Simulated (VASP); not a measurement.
# MgS (Fm-3m) in VASP: single point with PBE

Aim: the single point of MgS with PBE.

Everything below comes from runs of VASP 6.6.1. Logs are shortened: lines on timing, memory, paths and dates and some standing lists are left out, and cuts for length are marked.

## (1) The cell of the first run

The structure is cubic, space group Fm-3m (No. 225). Conventional cell: a = 5.230 Å, b = 5.230 Å, c = 5.230 Å, α = 90.00°, β = 90.00°, γ = 90.00°. Mg (site symmetry m-3m) has 6 S at 2.62 Å within 3.4 Å. S (site symmetry m-3m) has 6 Mg at 2.62 Å within 3.4 Å.

## (2) Single point, PBE

The input, POSCAR:

```
MgS
1.0
    0.0000000000      2.6150637132      2.6150637132
    2.6150637132      0.0000000000      2.6150637132
    2.6150637132      2.6150637132      0.0000000000
Mg S
1 1
Direct
    0.5000000000      0.5000000000      0.5000000000
    0.0000000000      0.0000000000      0.0000000000
```

The input, INCAR.step1:

```
SYSTEM = MgS
  PREC = Accurate
  ENCUT = 520
  EDIFF = 1E-6
  ISMEAR = 0
  SIGMA = 0.02
  LREAL = .False.
  LASPH = .True.
  NELM = 120
  ALGO = Normal
  ISIF = 2
  LWAVE = .False.
  LCHARG = .True.
  GGA = PE
  NBANDS = 11
  GGA_COMPAT = .False.
  NEDOS = 2001
  LORBIT = 11
```

The input, KPOINTS.step1:

```
Automatic mesh
0
Gamma
  8 8 8
  0 0 0
```

The input, INCAR.step2:

```
SYSTEM = MgS
  PREC = Accurate
  ENCUT = 520
  EDIFF = 1E-6
  ISMEAR = -5
  SIGMA = 0.02
  LREAL = .False.
  LASPH = .True.
  NELM = 120
  ALGO = Normal
  ISIF = 2
  LWAVE = .False.
  LCHARG = .False.
  GGA = PE
  LORBIT = 10
  NBANDS = 11
  NEDOS = 2001
  ICHARG = 11
  GGA_COMPAT = .False.
```

The input, KPOINTS.step2:

```
Automatic mesh
0
Gamma
  12 12 12
  0 0 0
```

Potentials or basis: VASP PAW PBE potentials, release 64 (Mg, S).

Started as:

```console
$ cat potpaw_PBE.64/Mg/POTCAR potpaw_PBE.64/S/POTCAR > POTCAR
$ cp INCAR.step1 INCAR
$ cp KPOINTS.step1 KPOINTS
$ mpirun -np 1 vasp_std > vasp.out
$ cp INCAR.step2 INCAR
$ cp KPOINTS.step2 KPOINTS
$ mpirun -np 1 vasp_std > vasp.out
```

OUTCAR:

```text
SYSTEM = MgS
   PREC = Accurate
   ENCUT = 520
   EDIFF = 1E-6
   ISMEAR = -5
   LREAL = .False.
   LASPH = .True.
   NELM = 120
   ISIF = 2
   GGA = PE
   LORBIT = 10
   ICHARG = 11

 ion  position               nearest neighbor table
   1  0.500  0.500  0.500-   2 2.62   2 2.62   2 2.62   2 2.62   2 2.62   2 2.62
   2  0.000  0.000  0.000-   1 2.62   1 2.62   1 2.62   1 2.62   1 2.62   1 2.62

  LATTYP: Found a face centered cubic cell.
 ALAT       =     5.2301274264

  Lattice vectors:

 A1 = (   0.0000000000,   2.6150637132,   2.6150637132)
 A2 = (   2.6150637132,   0.0000000000,   2.6150637132)
 A3 = (   2.6150637132,   2.6150637132,   0.0000000000)

Analysis of symmetry for initial positions (statically):
=====================================================================
 Subroutine PRICEL returns:
 Original cell was already a primitive cell.

 Routine SETGRP: Setting up the symmetry group for a
 face centered cubic supercell.

 Subroutine GETGRP returns: Found 48 space group operations
 (whereof 48 operations were pure point group operations)
 out of a pool of 48 trial point group operations.

The static configuration has the point symmetry O_h .

Analysis of symmetry for dynamics (positions and initial velocities):
=====================================================================
 Subroutine PRICEL returns:
 Original cell was already a primitive cell.

 Routine SETGRP: Setting up the symmetry group for a
 face centered cubic supercell.

 Subroutine GETGRP returns: Found 48 space group operations
 (whereof 48 operations were pure point group operations)
 out of a pool of 48 trial point group operations.

The dynamic configuration has the point symmetry O_h .

 Subroutine INISYM returns: Found 48 space group operations
 (whereof 48 operations are pure point group operations),
 and found     1 'primitive' translations

----------------------------------------------------------------------------------------

                                     Primitive cell

  volume of cell :      35.7665

  direct lattice vectors                    reciprocal lattice vectors
     0.000000000  2.615063713  2.615063713    -0.191199930  0.191199930  0.191199930
     2.615063713  0.000000000  2.615063713     0.191199930 -0.191199930  0.191199930
     2.615063713  2.615063713  0.000000000     0.191199930  0.191199930 -0.191199930

  length of vectors
     3.698258570  3.698258570  3.698258570     0.331167994  0.331167994  0.331167994

  position of ions in fractional coordinates (direct lattice)
     0.500000000  0.500000000  0.500000000
     0.000000000  0.000000000  0.000000000

  ion indices of the primitive-cell ions
   primitive index   ion index
                 1           1
                 2           2

----------------------------------------------------------------------------------------

 KPOINTS: Automatic mesh

Automatic generation of k-mesh.
 Grid dimensions read from file:
 generate k-points for:   12   12   12

 Generating k-lattice:

  Cartesian coordinates                     Fractional coordinates (reciprocal lattice)
    -0.015933328  0.015933328  0.015933328     0.083333333  0.000000000  0.000000000
     0.015933328 -0.015933328  0.015933328     0.000000000  0.083333333  0.000000000
     0.015933328  0.015933328 -0.015933328     0.000000000  0.000000000  0.083333333

  Length of vectors
     0.027597333  0.027597333  0.027597333

  Shift w.r.t. Gamma in fractional coordinates (k-lattice)
     0.000000000  0.000000000  0.000000000

 TETIRR: Found    247 inequivalent tetrahedra from    10368

 Subroutine IBZKPT returns following result:
 ===========================================

 Found     72 irreducible k-points:

 Following reciprocal coordinates:
            Coordinates               Weight
  0.000000  0.000000  0.000000      1.000000
  0.083333  0.000000  0.000000      8.000000
  0.166667  0.000000  0.000000      8.000000
  0.250000  0.000000  0.000000      8.000000
  0.333333  0.000000  0.000000      8.000000
  0.416667  0.000000  0.000000      8.000000
[... 16 lines left out ...]
  0.500000  0.166667  0.000000     24.000000
 -0.416667  0.166667  0.000000     24.000000
 [... further k-points ...]
   k-points           NKPTS =     72   k-points in BZ     NKDIM =     72   number of bands    NBANDS=     11
   number of dos      NEDOS =   2001   number of ions     NIONS =      2
   total plane-waves  NPLWV =  21952
   dimension x,y,z NGX =    28 NGY =   28 NGZ =   28
   dimension x,y,z NGXF=    56 NGYF=   56 NGZF=   56
   ions per type =               1   1
   NGX,Y,Z   is equivalent  to a cutoff of  12.59, 12.59, 12.59 a.u.
   NGXF,Y,Z  is equivalent  to a cutoff of  25.17, 25.17, 25.17 a.u.
 SYSTEM =  MgS
   PREC   = accura    normal or accurate (medium, high low for compatibility)
   ISTART =      0    job   : 0-new  1-cont  2-samecut
   ICHARG =     11    charge: 1-file 2-atom 10-const
   ISPIN  =      1    spin polarized calculation?
   LNONCOLLINEAR =      F non collinear calculations
   LSORBIT =      F    spin-orbit coupling
   LASPH  =      T    aspherical Exc in radial PAW
   ENCUT  =  520.0 eV  38.22 Ry    6.18 a.u.   6.88  6.88  6.88*2*pi/ulx,y,z
   NELM   =    120;   NELMIN=  2; NELMDL=  0     # of ELM steps
   EDIFF  = 0.1E-05   stopping-criterion for ELM
   LREAL  =      F    real-space projection
   EDIFFG = 0.1E-04   stopping-criterion for IOM
   NSW    =      0    number of steps for IOM
   IBRION =     -1    ionic relax: 0-MD 1-quasi-New 2-CG
   NFREE  =      0    steps in history (QN), initial steepest desc. (CG)
   ISIF   =      2    stress and relaxation
   ISYM   =      2    0-nonsym 1-usesym 2-fastsym
   POTIM  = 0.5000    time-step for ionic-motion
   TEBEG  =    0.0;   TEEND  =   0.0 temperature during run
   PSTRESS=    0.0 pullay stress
   NELECT =       8.0000    total number of electrons
   NUPDOWN=      -1.0000    fix difference up-down
   EMIN   =  10.00;   EMAX   =-10.00  energy-range for DOS
   EFERMI =   0.00;   METHOD = LEGACY
   ISMEAR =    -5;   SIGMA  =   0.02  broadening in eV -4-tet -1-fermi 0-gaus
   EFERMI_NEDOS =   21; number of points for ismear=-14 and -15
   IALGO  =     38    algorithm
   IMIX   =      4    mixing-type and parameters
     AMIX     =   0.40;   BMIX     =  1.00
     AMIX_MAG =   1.60;   BMIX_MAG =  1.00
  volume/ion in A,a.u.               =      17.88       120.68
  Fermi-wavevector in a.u.,A,eV,Ry     =   0.993755  1.877924 13.436413  0.987549
  Thomas-Fermi vector in A             =   2.125659
   LORBIT       =     10    0 simple, 1 ext, 2 COOP (PROOUT), +10 PAW based schemes
   GGA     = PE    functional components
   LHFCALC =     F    Hartree Fock is set to
   AEXX    =    0.0000 exact exchange contribution
   IVDW    =     0    specifies the selected vdW correction
   LEPSILON=     F    determine dielectric tensor
   LRPA    =     F    only Hartree local field effects (RPA)
 non-spin polarized calculation
 Fermi weights with tetrahedron method with Bloechl corrections
  energy-cutoff  :      520.00
  volume of cell :       35.77
 maximum number of plane-waves:       982

 number of electron       8.0000000 magnetization

 Free energy of the ion-electron system (eV)
  ---------------------------------------------------
  ext. energy  EPLUGINS =         0.00000000
  ---------------------------------------------------
  free energy    TOTEN  =        -8.50312590 eV

  energy without entropy =       -8.50312590  energy(sigma->0) =       -8.50312590

 E-fermi :   3.5995     XC(G=0):  -9.6247

 val. band max:        3.5887706432   @ k =   0.0000   0.0000   0.0000
 cond. band min:       6.3305223048   @ k =   0.5000   0.5000   0.0000
 fundamental gap:      2.7417516616
 Fermi energy:         3.5994783542

 k-point     1 :       0.0000    0.0000    0.0000
  band No.  band energies     occupation
      1      -8.9913      2.00000
      2       3.5888      2.00000
      3       3.5888      2.00000
      4       3.5888      2.00000
      5       7.1783      0.00000
      6      11.5525      0.00000
      7      11.5525      0.00000
      8      11.5525      0.00000
      9      13.9209      0.00000
     10      13.9209      0.00000
     11      16.0903      0.00000

 k-point     2 :       0.0833    0.0000    0.0000
  band No.  band energies     occupation
      1      -8.9250      2.00000
      2       3.0640      2.00000
      3       3.5433      2.00000
      4       3.5433      2.00000
      5       7.6157      0.00000
      6      11.3466      0.00000
      7      11.6861      0.00000
      8      11.6861      0.00000
      9      13.5285      0.00000
     10      13.5285      0.00000
     11      16.3643      0.00000

 k-point     3 :       0.1667    0.0000    0.0000
  band No.  band energies     occupation
      1      -8.7343      2.00000
      2       1.9788      2.00000
      3       3.4255      2.00000
      4       3.4255      2.00000
      5       8.2960      0.00000
      6      11.2232      0.00000
      7      11.7977      0.00000
      8      11.7977      0.00000
      9      13.2110      0.00000
     10      13.2110      0.00000
     11      15.9072      0.00000
[... 267 lines left out ...]
 k-point    23 :       0.5000    0.1667    0.0000
  band No.  band energies     occupation
      1      -7.6492      2.00000
      2      -0.7548      2.00000
      3       2.0391      2.00000
      4       2.6930      2.00000
      5       8.6647      0.00000
      6      10.0158      0.00000
      7      11.4530      0.00000
      8      12.9390      0.00000
      9      15.7232      0.00000
     10      17.6757      0.00000
     11      17.9605      0.00000

 k-point    24 :      -0.4167    0.1667    0.0000
  band No.  band energies     occupation
      1      -7.6172      2.00000
      2      -0.8187      2.00000
      3       1.8727      2.00000
      4       2.8079      2.00000
      5       8.8514      0.00000
      6       9.9931      0.00000
      7      11.2055      0.00000
      8      13.4648      0.00000
      9      16.1270      0.00000
     10      16.3898      0.00000
     11      17.3836      0.00000

 [... further k-points ...]

------------------------ aborting loop because EDIFF is reached ----------------------------------------

  FORCE on cell =-STRESS in cart. coord.  units (eV):
  Direction    XX          YY          ZZ          XY          YZ          ZX
  --------------------------------------------------------------------------------------
  -------------------------------------------------------------------------------------
  Total       -0.0711563     -0.0711563     -0.0711563      0.0000000      0.0000000      0.0000000
  in kB       -3.1874770     -3.1874770     -3.1874770      0.0000000      0.0000000      0.0000000
  external PRESSURE =      -3.1874770 kB  Pullay stress =       0.0000000 kB

 VOLUME and BASIS-vectors are now :
 -----------------------------------------------------------------------------
  energy-cutoff  :      520.00
  volume of cell :       35.77
      direct lattice vectors                 reciprocal lattice vectors
     0.000000000  2.615063713  2.615063713    -0.191199930  0.191199930  0.191199930
     2.615063713  0.000000000  2.615063713     0.191199930 -0.191199930  0.191199930
     2.615063713  2.615063713  0.000000000     0.191199930  0.191199930 -0.191199930

 POSITION                                       TOTAL-FORCE (eV/Angst)
 -----------------------------------------------------------------------------------
      2.61506      2.61506      2.61506        -0.000000      0.000000     -0.000000
      0.00000      0.00000      0.00000         0.000000     -0.000000      0.000000
 -----------------------------------------------------------------------------------
    total drift:                               -0.000000     -0.000000      0.000000

  FREE ENERGIE OF THE ION-ELECTRON SYSTEM (eV)
  ---------------------------------------------------
  free  energy   TOTEN  =        -8.5031259014 eV

  energy  without entropy=       -8.5031259014  energy(sigma->0) =       -8.50312590

 total charge

# of ion       s       p       d       tot
------------------------------------------
    1        0.135   0.124   0.038   0.297
    2        1.314   2.495   0.000   3.809
--------------------------------------------------
tot          1.449   2.620   0.038   4.107
```

Run time: 18 s. Hardware: 1 thread of Intel Xeon 8481C, shared host; peak memory 0.17 GiB.

Results:

- Valence electrons inside the program's atomic spheres: Mg 0.30; S 3.81

Levels at points of the mesh, in eV from the valence-band top:
```
           k point  band 2  band 3  band 4  band 5  band 6  band 7
(0.00, 0.00, 0.00)    0.00    0.00    0.00    3.59    7.96    7.96
(0.50, 0.00, 0.00)   -4.75   -0.57   -0.57    4.53    6.89    6.89
(0.50, 0.50, 0.00)   -4.11   -1.65   -1.65    2.74    4.44   11.85
```
